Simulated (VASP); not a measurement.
# C in VASP: single point with PBE+D3(BJ)

Aim: the single point of C with PBE+D3(BJ).

All numbers are computed with VASP 6.6.1; they aren't measurements. Logs are shortened: lines on timing, memory, paths and dates and some standing lists are left out, and cuts for length are marked.

## Step 1: The cell of the first run

The cell holds a slab with vacuum, 18 atoms: a = 7.398 Å, b = 7.398 Å, c = 12.000 Å, α = 90.00°, β = 90.00°, γ = 120.00°.

## Step 2: Single point, PBE+D3(BJ)

File INCAR:

```
SYSTEM = C
ALGO     = Normal         ! electronic algorithm
EDIFF    = 1E-7           ! SCF threshold, eV
ENCUT    = 520            ! plane-wave cutoff, eV
GGA      = PE             ! functional
ISIF     = 2              ! what is computed and relaxed
ISMEAR   = -1             ! smearing method
IVDW     = 12             ! dispersion correction
LASPH    = .True.         ! aspherical terms in the spheres
LCHARG   = .False.        ! write CHGCAR
LREAL    = Auto         
LWAVE    = .False.        ! write WAVECAR
NBANDS   = 51             ! bands
NELM     = 80             ! most SCF steps
PREC     = Accurate       ! precision mode
SIGMA    = 0.02           ! smearing width, eV
```

File KPOINTS:

```
k-points
0
Gamma
  2 2 1
  0 0 0
```

File POSCAR:

```
C
1.0
    7.3980000000      0.0000000000      0.0000000000
   -3.6990000000      6.4068560000      0.0000000000
    0.0000000000      0.0000000000     12.0000000000
C
18
Direct
   -0.0049370983     -0.0047917418      0.0830333333
    0.2149378050      0.1132224604      0.0753333333
   -0.0070823718      0.3277114391      0.0658833333
    0.2092980784      0.4436029154      0.0747000000
   -0.0085247821      0.6643508142      0.0696916667
    0.2148921684      0.7768240772      0.0682666667
    0.3329773643     -0.0023880668      0.0763583333
    0.5450215358      0.1166718902      0.0812666667
    0.3131592504      0.3282109041      0.0708750000
    0.5397828927      0.4533424819      0.0644250000
    0.3333897029      0.6793503709      0.0694750000
    0.5501776573      0.7809446630      0.0793833333
    0.6590817560      0.0064306112      0.0713416667
    0.8772124326      0.1104129701      0.0781166667
    0.6564052514      0.3434133684      0.0667833333
    0.8744414472      0.4421513454      0.0683083333
    0.6584510287      0.6666452313      0.0751166667
    0.8856454215      0.7746701346      0.0787000000
```

Potentials or basis: VASP PAW PBE potentials, release 64 (C).

Run with:

```
$ cat potpaw_PBE.64/C/POTCAR > POTCAR
$ mpirun -np 1 vasp_std > vasp.out
```

OUTCAR:

```text
SYSTEM = C
   EDIFF = 1E-7
   ENCUT = 520
   GGA = PE
   ISIF = 2
   ISMEAR = -1
   IVDW = 12
   LASPH = .True.
   LREAL = Auto
   NELM = 80
   PREC = Accurate
 IVDW          = 12

 ion  position               nearest neighbor table
   1  0.995  0.995  0.083-   2 1.41  18 1.41  14 1.49
   2  0.215  0.113  0.075-   9 1.38   1 1.41   7 1.50
   3  0.993  0.328  0.066-   4 1.39  14 1.40  16 1.49
   4  0.209  0.444  0.075-   3 1.39   9 1.41  11 1.51
   5  0.991  0.664  0.070-  18 1.39  16 1.42   6 1.43
   6  0.215  0.777  0.068-  11 1.39   7 1.42   5 1.43
[... 10 lines left out ...]
  17  0.658  0.667  0.075-  10 1.38  12 1.43  18 1.46
  18  0.886  0.775  0.079-   5 1.39   1 1.41  17 1.46

  LATTYP: Found a hexagonal cell.
 ALAT       =     7.3980000000
 C/A-ratio  =     1.6220600162

  Lattice vectors:

 A1 = (   7.3980000000,   0.0000000000,   0.0000000000)
 A2 = (  -3.6990000000,   6.4068560000,   0.0000000000)
 A3 = (   0.0000000000,   0.0000000000,  12.0000000000)

Analysis of symmetry for initial positions (statically):
=====================================================================
 Subroutine PRICEL returns:
 Original cell was already a primitive cell.

 Routine SETGRP: Setting up the symmetry group for a
 hexagonal supercell.

 Subroutine GETGRP returns: Found  1 space group operations
 (whereof  1 operations were pure point group operations)
 out of a pool of 24 trial point group operations.

The static configuration has the point symmetry C_1 .

Analysis of symmetry for dynamics (positions and initial velocities):
=====================================================================
 Subroutine PRICEL returns:
 Original cell was already a primitive cell.

 Routine SETGRP: Setting up the symmetry group for a
 hexagonal supercell.

 Subroutine GETGRP returns: Found  1 space group operations
 (whereof  1 operations were pure point group operations)
 out of a pool of 24 trial point group operations.

The dynamic configuration has the point symmetry C_1 .

 Subroutine INISYM returns: Found  1 space group operations
 (whereof  1 operations are pure point group operations),
 and found     1 'primitive' translations

----------------------------------------------------------------------------------------

                                     Primitive cell

  volume of cell :     568.7750

  direct lattice vectors                    reciprocal lattice vectors
     7.398000000  0.000000000  0.000000000     0.135171668  0.078041398  0.000000000
    -3.699000000  6.406856000  0.000000000     0.000000000  0.156082796  0.000000000
     0.000000000  0.000000000 12.000000000     0.000000000  0.000000000  0.083333333

  length of vectors
     7.398000000  7.398000054 12.000000000     0.156082797  0.156082796  0.083333333

  position of ions in fractional coordinates (direct lattice)
     0.995062902  0.995208258  0.083033333
     0.214937805  0.113222460  0.075333333
     0.992917628  0.327711439  0.065883333
     0.209298078  0.443602915  0.074700000
     0.991475218  0.664350814  0.069691667
     0.214892168  0.776824077  0.068266667
[... 10 lines left out ...]
     0.658451029  0.666645231  0.075116667
     0.885645422  0.774670135  0.078700000

  ion indices of the primitive-cell ions
   primitive index   ion index
                 1           1
                 2           2
                 3           3
                 4           4
                 5           5
                 6           6
[... 10 lines left out ...]
                17          17
                18          18

----------------------------------------------------------------------------------------

 KPOINTS: k-points

Automatic generation of k-mesh.
 Grid dimensions read from file:
 generate k-points for:    2    2    1

 Generating k-lattice:

  Cartesian coordinates                     Fractional coordinates (reciprocal lattice)
     0.067585834  0.039020699  0.000000000     0.500000000  0.000000000  0.000000000
     0.000000000  0.078041398  0.000000000     0.000000000  0.500000000  0.000000000
     0.000000000  0.000000000  0.083333333     0.000000000  0.000000000  1.000000000

  Length of vectors
     0.078041399  0.078041398  0.083333333

  Shift w.r.t. Gamma in fractional coordinates (k-lattice)
     0.000000000  0.000000000  0.000000000

 Subroutine IBZKPT returns following result:
 ===========================================

 Found      4 irreducible k-points:

 Following reciprocal coordinates:
            Coordinates               Weight
  0.000000  0.000000  0.000000      1.000000
  0.500000  0.000000  0.000000      1.000000
  0.000000  0.500000  0.000000      1.000000
  0.500000  0.500000  0.000000      1.000000
   k-points           NKPTS =      4   k-points in BZ     NKDIM =      4   number of bands    NBANDS=     51
   number of dos      NEDOS =    301   number of ions     NIONS =     18
   total plane-waves  NPLWV = 282240
   dimension x,y,z NGX =    56 NGY =   56 NGZ =   90
   dimension x,y,z NGXF=   112 NGYF=  112 NGZF=  180
   ions per type =              18
   NGX,Y,Z   is equivalent  to a cutoff of  12.58, 12.58, 12.47 a.u.
   NGXF,Y,Z  is equivalent  to a cutoff of  25.17, 25.17, 24.94 a.u.
 SYSTEM =  C
   PREC   = accura    normal or accurate (medium, high low for compatibility)
   ISTART =      0    job   : 0-new  1-cont  2-samecut
   ICHARG =      2    charge: 1-file 2-atom 10-const
   ISPIN  =      1    spin polarized calculation?
   LNONCOLLINEAR =      F non collinear calculations
   LSORBIT =      F    spin-orbit coupling
   LASPH  =      T    aspherical Exc in radial PAW
   ENCUT  =  520.0 eV  38.22 Ry    6.18 a.u.  13.76 13.76 22.31*2*pi/ulx,y,z
   NELM   =     80;   NELMIN=  2; NELMDL= -5     # of ELM steps
   EDIFF  = 0.1E-06   stopping-criterion for ELM
   LREAL  =      T    real-space projection
   EDIFFG = 0.1E-05   stopping-criterion for IOM
   NSW    =      0    number of steps for IOM
   IBRION =     -1    ionic relax: 0-MD 1-quasi-New 2-CG
   NFREE  =      0    steps in history (QN), initial steepest desc. (CG)
   ISIF   =      2    stress and relaxation
   ISYM   =      2    0-nonsym 1-usesym 2-fastsym
   POTIM  = 0.5000    time-step for ionic-motion
   TEBEG  =    0.0;   TEEND  =   0.0 temperature during run
   PSTRESS=    0.0 pullay stress
   NELECT =      72.0000    total number of electrons
   NUPDOWN=      -1.0000    fix difference up-down
   EMIN   =  10.00;   EMAX   =-10.00  energy-range for DOS
   EFERMI =   0.00;   METHOD = LEGACY
   ISMEAR =    -1;   SIGMA  =   0.02  broadening in eV -4-tet -1-fermi 0-gaus
   EFERMI_NEDOS =   21; number of points for ismear=-14 and -15
   IALGO  =     38    algorithm
   IMIX   =      4    mixing-type and parameters
     AMIX     =   0.40;   BMIX     =  1.00
     AMIX_MAG =   1.60;   BMIX_MAG =  1.00
  volume/ion in A,a.u.               =      31.60       213.24
  Fermi-wavevector in a.u.,A,eV,Ry     =   0.822001  1.553356  9.193253  0.675685
  Thomas-Fermi vector in A             =   1.933259
   LORBIT       =      0    0 simple, 1 ext, 2 COOP (PROOUT), +10 PAW based schemes
   GGA     = PE    functional components
   LHFCALC =     F    Hartree Fock is set to
   AEXX    =    0.0000 exact exchange contribution
   IVDW    =    12    specifies the selected vdW correction
   LEPSILON=     F    determine dielectric tensor
   LRPA    =     F    only Hartree local field effects (RPA)
 non-spin polarized calculation
  energy-cutoff  :      520.00
  volume of cell :      568.78
 maximum number of plane-waves:     15363
 NGX is ok and might be reduce to    56

 number of electron      71.9999999 magnetization

 Free energy of the ion-electron system (eV)
  ---------------------------------------------------
  ext. energy  EPLUGINS =         0.00000000
  ---------------------------------------------------
  free energy    TOTEN  =      -164.41777407 eV

  energy without entropy =     -164.41414046  energy(sigma->0) =     -164.41595726

 E-fermi :  -1.7660     XC(G=0):  -3.5806

 val. band max:       -1.8274250174   @ k =   0.0000   0.0000   0.0000
 cond. band min:      -1.7046577046   @ k =   0.0000   0.0000   0.0000
 fundamental gap:      0.1227673128
 Fermi energy:        -1.7660411334

 k-point     1 :       0.0000    0.0000    0.0000
  band No.  band energies     occupation
      1     -21.2564      2.00000
      2     -18.8894      2.00000
      3     -18.8335      2.00000
      4     -18.7055      2.00000
      5     -18.6078      2.00000
      6     -18.5396      2.00000
[... 40 lines left out ...]
     47       3.5583      0.00000
     48       4.9091      0.00000

 k-point     2 :       0.5000    0.0000    0.0000
  band No.  band energies     occupation
      1     -20.6408      2.00000
      2     -20.5692      2.00000
      3     -19.4472      2.00000
      4     -19.1658      2.00000
      5     -17.0443      2.00000
      6     -17.0109      2.00000
[... 40 lines left out ...]
     47       4.1363      0.00000
     48       4.3138      0.00000

 k-point     3 :       0.0000    0.5000    0.0000
  band No.  band energies     occupation
      1     -20.6444      2.00000
      2     -20.5662      2.00000
      3     -19.3720      2.00000
      4     -19.2559      2.00000
      5     -17.0096      2.00000
      6     -16.9071      2.00000
[... 40 lines left out ...]
     47       4.1499      0.00000
     48       4.2712      0.00000

 k-point     4 :       0.5000    0.5000    0.0000
  band No.  band energies     occupation
      1     -20.6163      2.00000
      2     -20.5929      2.00000
      3     -19.3933      2.00000
      4     -19.2383      2.00000
      5     -17.0089      2.00000
      6     -16.9052      2.00000
[... 40 lines left out ...]
     47       4.1564      0.00000
     48       4.2834      0.00000
 [bands above 48 left out]

------------------------ aborting loop because EDIFF is reached ----------------------------------------

 Edisp (eV)   -1.59805

 E8    (eV) :    -0.4980

  FORCE on cell =-STRESS in cart. coord.  units (eV):
  Direction    XX          YY          ZZ          XY          YZ          ZX
  --------------------------------------------------------------------------------------
  -------------------------------------------------------------------------------------
  Total       2.17459     2.29313    -0.85880     1.84831     0.57166    -0.12595
  in kB       6.12559     6.45951    -2.41915     5.20650     1.61030    -0.35480
  external pressure =        3.39 kB  Pullay stress =        0.00 kB

 VOLUME and BASIS-vectors are now :
 -----------------------------------------------------------------------------
  energy-cutoff  :      520.00
  volume of cell :      568.78
      direct lattice vectors                 reciprocal lattice vectors
     7.398000000  0.000000000  0.000000000     0.135171668  0.078041398  0.000000000
    -3.699000000  6.406856000  0.000000000     0.000000000  0.156082796  0.000000000
     0.000000000  0.000000000 12.000000000     0.000000000  0.000000000  0.083333333

 POSITION                                       TOTAL-FORCE (eV/Angst)
 -----------------------------------------------------------------------------------
      3.68020      6.37616      0.99640        -1.743986      1.699191     -0.615771
      1.17130      0.72540      0.90400         0.482470     -2.310563      0.399813
      6.13340      2.09960      0.79060        -2.774671      1.065483      1.350896
     -0.09250      2.84210      0.89640         0.880872      0.966206     -1.037453
      4.87750      4.25640      0.83630         0.219103     -0.489896      0.005989
     -1.28370      4.97700      0.81920         0.486006      1.477786      0.455252
[... 10 lines left out ...]
      2.40530      4.27110      0.90140         0.217568      1.281053     -0.002700
      3.68650      4.96320      0.94440        -1.666029     -0.472849     -0.104889
 -----------------------------------------------------------------------------------
    total drift:                                0.010075     -0.014523     -0.001368

  FREE ENERGIE OF THE ION-ELECTRON SYSTEM (eV)
  ---------------------------------------------------
  free  energy   TOTEN  =      -166.0158226783 eV

  energy  without entropy=     -166.0121890658  energy(sigma->0) =     -166.01400587
```

Wall time 3.9 min (1 thread of Intel Xeon 8481C, shared host); peak memory 0.56 GiB.

What came out:

```yaml
Free_energy: -166.0158 eV
Largest_force: 4.177 eV/Å
Dispersion_energy_per_atom: -0.089 eV
```

Forces in eV/Å, atoms in the order of the input:
```
C   -1.744  1.699 -0.616
C    0.482 -2.311  0.400
C   -2.775  1.065  1.351
C    0.881  0.966 -1.037
C    0.219 -0.490  0.006
C    0.486  1.478  0.455
C   -4.136  0.542 -0.224
C    2.535  0.199 -1.779
C    1.045  2.626  0.056
C    2.181 -2.213  0.746
C   -0.084 -3.923  0.719
C   -0.602  1.765 -1.078
C   -0.610 -1.064  1.764
C    2.906 -0.326 -0.788
C   -0.463 -1.207  0.762
C    1.126  0.383 -0.630
C    0.218  1.281 -0.003
C   -1.666 -0.473 -0.105
```

Caveat: the k points lie up to 0.49 Å⁻¹ apart; the atoms stand as in a frame of molecular dynamics; there is no dipole correction, which matters where the two faces differ.
